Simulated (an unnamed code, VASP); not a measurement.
# NaF in VASP and in the unnamed code

```
Na F
1.0
     0.00000    2.32330    2.32330
     2.32330    0.00000    2.32330
     2.32330    2.32330    0.00000
Na F
1 1
Cartesian
  0.0000 0.0000 0.0000
  2.3576 2.3097 2.2975
```

Change from the starting cell: one atom moved.

Alike in both runs: task single point; functional PBEsol; k mesh 8 × 8 × 8; occupations gaussian, width 0.02 eV; no spin polarisation.

|  | VASP | unnamed code |
| --- | --- | --- |
| version | VASP 6.6.1 | unnamed code |
| potentials or method | VASP PAW PBE potentials, release 64 (Na_pv, F) | scalar-relativistic, plane waves, PAW |
| plane-wave cutoff (eV) | 520 | 420 |
| valence electrons in the cell | 14 | 16 |

```tsv
	VASP	unnamed code	unnamed code less VASP
gap on the k mesh at the Fermi level (eV)	6.12	6.14	+0.021
least direct gap on the mesh (eV)	6.12	6.14	+0.021
pressure (GPa)	-0.6	-0.5	+0.09
traceless stress, the component that is largest in VASP (GPa)	0.06	0.05	-0.002
rms of the force components (eV/Å)	0.057	0.054	-0.0025
```

VASP's potentials were made for PBE, not for PBEsol. Atom by atom the forces differ by 0.003 eV/Å (rms over components). With one functional, cell and mesh, what is left measures potentials, basis and numerics. VASP's potentials hold 14 valence electrons a cell and the unnamed code's 16, so a difference there can come from the potentials and not from the codes.

Run times:

|  | VASP | unnamed code |
| --- | --- | --- |
| wall time | not given | 11 s |
| run on | 1 core | 1 thread |
| processor | AMD EPYC 9R45 (Zen 5) | not recorded |
| launch command | `mpirun -np 1 vasp_std > vasp.out` | `dft run input.yaml --threads 1 --pin off --max-ram 1331MiB --backend cpu --events-out ev --progress --plain --runs-dir out` |

Each time is that of a single run on a host shared with other jobs, which can slow it. A time includes anything else that the run computed. The unnamed code was a development build. These times show the scale of the cost.
